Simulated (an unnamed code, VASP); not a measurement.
HfN in VASP and in the unnamed code

INCAR

```
SYSTEM = HfN
  PREC = Accurate
  ENCUT = 520
  EDIFF = 1E-6
  ISMEAR = 0
  SIGMA = 0.15
  LREAL = .FALSE.
  LASPH = .TRUE.
  NELM = 80
  ALGO = Normal
  ISIF = 2
  LWAVE = .FALSE.
  LCHARG = .FALSE.
  GGA = CA
  NBANDS = 14
```

File KPOINTS:

```
Automatic mesh
0
G
  18 18 18
  0 0 0
```

POSCAR

```
HfN
1.0
    0.0000000000      2.1892961657      2.2339756793
    2.1892961657      0.0000000000      2.2339756793
    2.1892961657      2.1892961657      0.0000000000
Hf N
1 1
Direct
    0.0000000000      0.0000000000      0.0000000000
    0.5000000000      0.5000000000      0.5000000000
```

Input for the unnamed code:

```yaml
crystal:
  lattice:
    - [0.0, 2.1892961657, 2.2339756793]
    - [2.1892961657, 0.0, 2.2339756793]
    - [2.1892961657, 2.1892961657, 0.0]
  atoms:
    - { symbol: Hf, position: [0.0, 0.0, 0.0] }
    - { symbol: "N", position: [0.5, 0.5, 0.5] }
basis:
  ecutwfc: 520.0
kpoints:
  mp_grid: { grid: [18, 18, 18] }
hamiltonian:
  xc: lda
  pseudopotentials: { kind: paw, paw: { folder: soft_1 } }
scf:
  occupations: { method: gaussian, width: 0.15 }
output:
  forces: true
  stress: true
  eigenvalues: true
```

Change from the starting cell: mode 4 frozen in at +0.000 Å, equal normal strain along x and y -0.0200.

Alike in both runs: task single point; functional LDA; k mesh 18 × 18 × 18; occupations gaussian, width 0.15 eV; no spin polarisation.

|  | VASP | unnamed code |
| --- | --- | --- |
| version | VASP 6.6.1 | unnamed code |
| potentials or method | VASP PAW LDA potentials, release 64 (Hf_pv, N), cutoff 520 eV | scalar-relativistic, plane waves, PAW |
| valence electrons in the cell | 15 | 31 |

```tsv
	VASP	unnamed code	unnamed code less VASP
gap on the k mesh at the Fermi level (eV)	none	none	-
pressure (GPa)	12.5	13.6	+1.11
traceless stress, the component that is largest in VASP (GPa)	-8.67	-8.61	+0.063
```

LDA's correlation is that of Perdew and Zunger in VASP and of Perdew and Wang (1992) in the unnamed code. A gap of «none» marks a metal or a gap that the smearing closes. VASP's potentials hold 15 valence electrons a cell and the unnamed code's 31, so a difference there can come from the potentials and not from the codes.

Spin-orbit coupling is off throughout.

Cost of the runs:

- unnamed code: 27 s of wall time on 1 thread of an Arm Neoverse N1, started by `dft run input.yaml --threads 1 --pin off --max-ram 2048MiB --backend cpu --events-out ev --progress --plain --runs-dir out`.

Each time is that of a single run on a shared host, so it is rough. A run may also have computed things that aren't shown. The unnamed code was a development build. These times show the scale of the cost.
